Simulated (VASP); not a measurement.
# HW8C8 in VASP: further runs, part 2 of 2

VASP 6.6.1.

**3. Single point, r2SCAN+D3(BJ)**

Input file POSCAR:

```
HW8C8
1.0
    5.8034000000      0.0000000000      0.0000000000
   -2.9017000000      5.0258920000      0.0000000000
    0.0000000000      0.0000000000     15.2508500000
W C H
8 8 1
Direct
    0.0000000000      0.0000000000      0.0655701158
   -0.0071712394     -0.0404306340      0.2557103375
    0.0000040393      0.4999908474      0.0655701158
    0.0035816519      0.4896046314      0.2581823308
    0.5000000000      0.0000000000      0.0655701158
    0.5087263848     -0.0105652887      0.2605494120
    0.4999868081      0.4999908474      0.0655701158
    0.4866644532      0.4966083633      0.2469108279
    0.3059152541      0.1480334237      0.1580502070
    0.3109734306      0.1412286615      0.3321126363
    0.3502368863      0.7145000330      0.1528308258
    0.3133971829      0.6431296176      0.3364009219
    0.8596829318      0.1967411954      0.1444312940
    0.8053232561      0.1511572473      0.3233918109
    0.8200649869      0.6501930404      0.1646727887
    0.8037327700      0.6440647750      0.3353255720
    0.7629286556      0.6338974256      0.4042987768
```

Input file INCAR.step1:

```
SYSTEM = HW8C8
  PREC = Accurate
  ENCUT = 520
  ISMEAR = -1
  SIGMA = 0.15
  LREAL = Auto
  LASPH = .TRUE.
  NELM = 60
  NBANDS = 86
  GGA = PE
  ALGO = Normal
  EDIFF = 1E-4
  LWAVE = .TRUE.
  LCHARG = .FALSE.
```

Input file INCAR.step2:

```
SYSTEM = HW8C8
  PREC = Accurate
  ENCUT = 520
  EDIFF = 1E-7
  ISMEAR = -1
  SIGMA = 0.15
  LREAL = Auto
  LASPH = .TRUE.
  NELM = 60
  ALGO = Normal
  ISIF = 2
  LWAVE = .FALSE.
  LCHARG = .FALSE.
  METAGGA = R2SCAN
  LMIXTAU = .TRUE.
  IVDW = 12
  NBANDS = 86
  VDW_S6 = 1.0
  VDW_S8 = 0.78981345
  VDW_A1 = 0.49484001
  VDW_A2 = 5.73083694
  ISTART = 1
```

Input file KPOINTS:

```
regular mesh
0
G
  3 3 1
  0 0 0
```

Potentials or basis: VASP PAW PBE potentials, release 64 (W_sv, C, H).

On the command line:

```sh
> cat potpaw_PBE.64/W_sv/POTCAR potpaw_PBE.64/C/POTCAR potpaw_PBE.64/H/POTCAR > POTCAR
> cp INCAR.step1 INCAR
> mpirun -np 1 vasp_std > vasp.out
> cp INCAR.step2 INCAR
> mpirun -np 1 vasp_std > vasp.out
```

Wall time 65 min (1 thread of Oxide Virtual Turin-like, shared host); peak memory 0.7 GiB.

The run converged. Its results:

```
Free energy                : -478.9817 eV
Largest force              : 5.987 eV/Å
Band gap on the k mesh     : zero (an odd number of electrons rules out a gap without spin polarisation)
Dispersion energy per atom : -0.115 eV
```

Forces in eV/Å, atoms in the order of the input:
```
W    0.230 -0.260  0.587
W   -2.095  4.956  0.700
W   -0.263  1.578  0.249
W   -0.977 -0.147 -0.277
W   -0.319  1.313 -0.023
W   -5.390 -1.328 -2.242
W   -0.029  0.126  0.892
W   -0.258 -2.129  3.280
C    1.434  1.203 -1.318
C    0.436  0.352 -1.349
C    0.836 -4.036 -0.126
C    0.645  0.239 -1.744
C   -0.400 -2.747  1.434
C    4.477  1.434  2.871
C    0.700  0.247 -3.125
C    0.693 -0.739 -0.308
H    0.279 -0.062  0.499
```

Levels at points of the mesh, in eV from the Fermi level:
```tsv
k point	band 69	band 70	band 71	band 72	band 73	band 74	band 75	band 76	band 77	band 78
(0.00, 0.00, 0.00)	-0.56	0.13	0.31	0.41	0.56	0.64	0.89	1.40	1.50	2.22
```

Caveat: the k points lie up to 0.42 Å⁻¹ apart, too coarse for converged energies and pressures of a metal; the atoms stand as in a frame of molecular dynamics; there is no dipole correction, which matters where the two faces differ; the PAW data sets were made with another functional, which shifts forces and pressure a little; spin-orbit coupling is left out, which moves the levels of the heavy elements; an odd number of electrons without spin polarisation forces a metal; a magnetic or distorted state may lie lower.

**4. Single point, r2SCAN+D3(BJ)**

Input file POSCAR:

```
HW8C8
1.0
    5.8034000000      0.0000000000      0.0000000000
   -2.9017000000      5.0258920000      0.0000000000
    0.0000000000      0.0000000000     15.2508500000
W C H
8 8 1
Direct
    0.0000000000      0.0000000000      0.0655701158
   -0.0041854574     -0.0347003079      0.2517630165
    0.0000040393      0.4999908474      0.0655701158
    0.0015947236      0.4895250435      0.2586019796
    0.5000000000      0.0000000000      0.0655701158
    0.5195381643     -0.0056905321      0.2603068026
    0.4999868081      0.4999908474      0.0655701158
    0.4832876455      0.4962303209      0.2457502369
    0.3167077380      0.1688257527      0.1577748126
    0.3132258034      0.1297083184      0.3239688280
    0.2931807409      0.6874401599      0.1514800814
    0.3213934633      0.6260381242      0.3292996784
    0.8705906729      0.1761677330      0.1525095323
    0.8654475635      0.1755310301      0.3290964110
    0.8273068843      0.6756014654      0.1513161561
    0.7908684113      0.6085486915      0.3333387975
    0.7213190190      0.5064971551      0.3990990666
```

Input file INCAR.step1:

```
SYSTEM = HW8C8
PREC     = Accurate       ! precision mode
ENCUT    = 520            ! plane-wave cutoff, eV
ISMEAR   = -1             ! smearing method
SIGMA    = 0.15           ! smearing width, eV
LREAL    = Auto         
LASPH    = .True.         ! aspherical terms in the spheres
NELM     = 80             ! most SCF steps
NBANDS   = 86             ! bands
GGA      = PE             ! functional
ALGO     = Normal         ! electronic algorithm
EDIFF    = 1E-4           ! SCF threshold, eV
LWAVE    = .True.         ! write WAVECAR
LCHARG   = .False.        ! write CHGCAR
```

Input file INCAR.step2:

```
SYSTEM = HW8C8
PREC     = Accurate       ! precision mode
ENCUT    = 520            ! plane-wave cutoff, eV
EDIFF    = 1E-7           ! SCF threshold, eV
ISMEAR   = -1             ! smearing method
SIGMA    = 0.15           ! smearing width, eV
LREAL    = Auto         
LASPH    = .True.         ! aspherical terms in the spheres
NELM     = 80             ! most SCF steps
ALGO     = Normal         ! electronic algorithm
ISIF     = 2              ! what is computed and relaxed
LWAVE    = .False.        ! write WAVECAR
LCHARG   = .True.         ! write CHGCAR
METAGGA  = R2SCAN         ! meta-GGA
LMIXTAU  = .True.       
IVDW     = 12             ! dispersion correction
VDW_S6   = 1.0          
VDW_S8   = 0.78981345   
VDW_A1   = 0.49484001   
VDW_A2   = 5.73083694   
LELF     = .True.         ! ELF
LVHAR    = .True.       
NBANDS   = 86             ! bands
ISTART   = 1
```

Input file KPOINTS:

```
Automatic mesh
0
Gamma
  3 3 1
  0 0 0
```

On the command line:

```sh
> cat potpaw_PBE.64/W_sv/POTCAR potpaw_PBE.64/C/POTCAR potpaw_PBE.64/H/POTCAR > POTCAR
> cp INCAR.step1 INCAR
> mpirun -np 1 vasp_std > vasp.out
> cp INCAR.step2 INCAR
> mpirun -np 1 vasp_std > vasp.out
```

Run time: 42 min. Hardware: 1 thread of Oxide Virtual Turin-like, shared host; peak memory 0.7 GiB.

It converged, with:

```yaml
Free_energy: -479.3395 eV
Largest_force: 3.753 eV/Å
Band_gap_on_the_k_mesh: zero (an odd number of electrons rules out a gap without spin polarisation)
Dispersion_energy_per_atom: -0.115 eV
```

Forces on the atoms (eV/Å):
```
W    0.277 -0.009 -0.347
W   -1.936  2.338  1.381
W   -0.822 -0.117 -0.010
W   -0.719  0.015 -1.840
W   -0.146  0.665  1.151
W   -2.057 -0.414 -1.003
W   -0.497 -0.166 -0.188
W    1.703 -1.725  1.688
C    1.567 -0.091 -1.670
C    1.072  0.980  0.493
C    3.721 -0.083  0.481
C    0.171  1.578  0.048
C   -2.755 -0.684  0.279
C   -0.170 -2.325  0.121
C    0.093 -1.456 -0.400
C    0.281  0.099  0.604
H    0.219  1.398 -0.788
```

Levels at points of the mesh, in eV from the Fermi level:
```
           k point  band 69  band 70  band 71  band 72  band 73  band 74  band 75  band 76  band 77  band 78
(0.00, 0.00, 0.00)    -0.69     0.20     0.31     0.37     0.46     0.64     1.26     1.30     1.73     2.14
```

Caveat: the k points lie up to 0.42 Å⁻¹ apart, too coarse for converged energies and pressures of a metal; the atoms stand as in a frame of molecular dynamics; there is no dipole correction, which matters where the two faces differ; the PAW data sets were made with another functional, which shifts forces and pressure a little; spin-orbit coupling is left out, which moves the levels of the heavy elements; an odd number of electrons without spin polarisation forces a metal; a magnetic or distorted state may lie lower.

**5. Summary**

| cell | gap on the mesh (eV) | largest force (eV/Å) |
| --- | --- | --- |
| as given, atomic positions A | none | 4.19 |
| as given, atomic positions B | none | 5.99 |
| as given, atomic positions C | none | 3.75 |

Alike in all rows: task single point; level r2SCAN+D3(BJ); potentials or basis VASP PAW PBE potentials, release 64 (W_sv, C, H); no spin polarisation; k mesh 3 × 3 × 1; cutoff (eV) 520; smearing fermi-dirac 0.15 eV.

Caveats: all runs use coarse meshes; there is no dipole correction, which matters where the two faces differ; the PAW data sets were made with another functional, which shifts forces and pressure a little; spin-orbit coupling is left out, which moves the levels of the heavy elements; an odd number of electrons without spin polarisation forces a metal; a magnetic or distorted state may lie lower; the atoms stand as in a frame of molecular dynamics (at least some runs).

Total energies depend on the potentials used, so only differences within one code and one set of settings carry meaning.
